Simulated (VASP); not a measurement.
A run of VASP 6.6.1 is set up as follows.

The input INCAR:

```
SYSTEM = Si3Ge
ALGO = Normal
EDIFF = 1E-6
ENCUT = 500
GGA = PE
GGA_COMPAT = .False.
ISIF = 2
ISMEAR = 0
LASPH = .True.
LCHARG = .False.
LREAL = .False.
LWAVE = .False.
NBANDS = 21
NELM = 120
PREC = Accurate
SIGMA = 0.1
```

File KPOINTS:

```
k-points
0
Gamma
  6 6 6
  0 0 0
```

POSCAR

```
Si3Ge
1.0
    0.0000000000      3.0859703000      3.0859703000
    3.0859703000      0.0000000000      3.0859703000
    3.0859703000      3.0859703000      0.0000000000
Si Ge
3 1
Direct
    0.7500000000      0.7500000000      0.7500000000
    0.2500000000      0.2500000000      0.2500000000
    0.0000000000      0.0000000000      0.0000000000
    0.5000000000      0.5000000000      0.5000000000
```

Potentials or basis: VASP PAW PBE potentials, release 64 (Si, Ge_d).

Launch:

```bash
$ cat potpaw_PBE.64/Si/POTCAR potpaw_PBE.64/Ge_d/POTCAR > POTCAR
$ mpirun -np 1 vasp_std > vasp.out
```

(1) Estimate the pressure.

(2) Estimate the band gap on the k mesh.

Results:

(1) 8.7 GPa.

(2) zero (bands 13 and 14 overlap by 5.67 eV).

Caveat: the cell stands under pressure.

Timing: the PBE single point behind this (4 atoms in its input) needed 12 s of wall time on one MPI rank of Intel Xeon (Emerald Rapids). The host was shared with other jobs, which can slow a run.
